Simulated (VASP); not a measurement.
GaN: single point with r2SCAN

GaN, a slab with vacuum:

```xyz
6
Lattice="3.1805 0.0000 0.0000 0.0000 4.4979 0.0000 0.0000 0.0000 19.1805" Properties=species:S:1:pos:R:3 pbc="T T T"
Ga    0.7951    0.4169    8.1591
Ga    2.3854    2.8696    9.5902
Ga    0.7951    0.4169   11.0214
N     2.3854    4.0079    7.9656
N     0.7951    1.7745    9.5902
N     2.3854    4.0079   11.2149
```

```
Program                : VASP 6.6.1
Task                   : single point
Functional             : r2SCAN
Potentials or basis    : VASP PAW PBE potentials, release 64 (Ga_d, N)
Cutoff                 : 520 eV
k mesh                 : 8 × 6 × 1
Occupations            : fermi-dirac, width 0.02 eV
Spin                   : no spin polarisation
Dipole correction      : no
Further INCAR settings : ALGO = Normal; EDIFF = 1e-07; NBANDS = 36
```

The largest force is 0.084 eV/Å and the band gap on the k mesh is 1.57 eV (least direct gap 2.03 eV).

Forces in eV/Å, atoms in the order of the input:
```
Ga   0.000  0.049 -0.045
Ga   0.000  0.006  0.000
Ga   0.000  0.049  0.045
N    0.000 -0.052 -0.066
N    0.000  0.000  0.000
N    0.000 -0.052  0.066
```

Levels at points of the mesh, in eV from the valence-band top:
| k point | band 23 | band 24 | band 25 | band 26 | band 27 | band 28 | band 29 | band 30 | band 31 | band 32 |
| --- | --- | --- | --- | --- | --- | --- | --- | --- | --- | --- |
| (0.00, 0.00, 0.00) | -2.63 | -1.24 | -0.61 | -0.47 | -0.45 | 1.57 | 3.72 | 4.25 | 5.60 | 6.12 |
| (0.50, 0.00, 0.00) | -2.73 | -2.37 | -1.93 | -1.13 | -0.05 | 2.33 | 4.37 | 5.08 | 5.46 | 6.88 |
| (0.00, 0.50, 0.00) | -1.50 | -1.47 | -1.20 | -0.91 | 0.00 | 3.30 | 3.72 | 4.87 | 5.75 | 6.21 |
| (0.50, 0.50, 0.00) | -2.59 | -2.56 | -2.38 | -0.84 | -0.01 | 2.62 | 4.50 | 5.94 | 6.70 | 7.99 |

It took 24 min on 1 thread of Intel Xeon 8259CL, on a shared host, peak memory 0.46 GiB.

Caveat: the PAW data sets were made with another functional, which shifts forces and pressure a little.
